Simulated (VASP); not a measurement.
# C: single point with PBE+D3(BJ)

The system is C.

```
C
1.0
     1.23248    0.71157    3.36094
    -1.23248    0.71157    3.36094
     0.00000   -1.42315    3.36094
C
2
Direct
  0.18065 0.18065 0.13849
  0.81935 0.81935 0.86151
```

This cell differs from its parent crystal: atoms displaced along a vibrational mode.

```
Program             : VASP 6.6.1
Task                : single point
Functional          : PBE
Dispersion          : D3(BJ)
Potentials or basis : VASP PAW PBE potentials, release 64 (C)
Cutoff              : 520 eV
k mesh              : 15 × 15 × 15
Occupations         : gaussian, width 0.05 eV
Spin                : no spin polarisation
```

* Pressure: 6.0 GPa
* Largest force: 5.500 eV/Å
* Dispersion energy per atom: -0.156 eV

Forces on the atoms (eV/Å):
```
C    0.000 -5.500  0.008
C    0.000  5.500 -0.008
```

Stress tensor (GPa, compression positive):
```
20.67  0.00  0.00
 0.00 -2.56  0.04
 0.00  0.04  0.00
```

It took 96 s on 1 thread of Intel(R) Xeon(R) 6975P-C (Granite Rapids), on a shared host, peak memory 0.27 GiB.

Caveat: the cell differs from its parent crystal (atoms displaced along a vibrational mode); the stress differs along the axes, from -3 to 21 GPa; forces of over 1 eV/Å act on the atoms, so gaps and moduli don't describe the material at rest.
